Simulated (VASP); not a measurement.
A run of VASP 6.6.1:

Contents of INCAR:

```
SYSTEM = Na16H
  ALGO = Normal
  EDIFF = 1E-7
  ENCUT = 520
  GGA = PE
  ISIF = 2
  ISMEAR = 0
  LASPH = .TRUE.
  LCHARG = .FALSE.
  LREAL = Auto
  LWAVE = .FALSE.
  NBANDS = 70
  NELM = 80
  PREC = Accurate
  SIGMA = 0.15
```

File KPOINTS:

```
k-points
0
G
  2 2 2
  0 0 0
```

Contents of POSCAR:

```
Na16H
1.0
    8.4600000000      0.0000000000      0.0000000000
    0.0000000000      8.4600000000      0.0000000000
    0.0000000000      0.0000000000      8.4600000000
Na H
16 1
Direct
    0.0053814732      0.0000595196     -0.0105881442
    0.4895345624      0.0000388753      0.0125741190
   -0.0045494692      0.5001366079     -0.0172546697
    0.0053185421      0.0000622021      0.5112124801
    0.2439970290      0.2612549704      0.2502299764
    0.5176163311      0.5000902485      0.0106172592
    0.4895390234      0.0000408011      0.4881827254
    0.7620076092      0.2402254209      0.2501804280
   -0.0053382222      0.5001493790      0.5171873454
    0.2439759467      0.7388559425      0.2502279652
    0.2565456120      0.2647845143      0.7507596509
    0.5173711384      0.5000908242      0.4902831633
    0.7620088843      0.7599196847      0.2501789897
    0.7317703806      0.2394344234      0.7505570602
    0.2564112531      0.7351804524      0.7507462801
    0.7317353998      0.7607014819      0.7505558925
    0.1270497661      0.5000514519      0.7495366585
```

Potentials or basis: VASP PAW PBE potentials, release 64 (Na_pv, H).

Run with:

```sh
$ cat potpaw_PBE.64/Na_pv/POTCAR potpaw_PBE.64/H/POTCAR > POTCAR
$ mpirun -np 1 vasp_std > vasp.out
```

Hardware: 1 thread of Intel Xeon 8481C (shared host).

Q: How long does it take, and how much memory?

A: Run time: 7.8 min on 1 thread of Intel Xeon 8481C, with other jobs on the host, peak memory 0.64 GiB. Counts: scf iterations 14, k points 8.
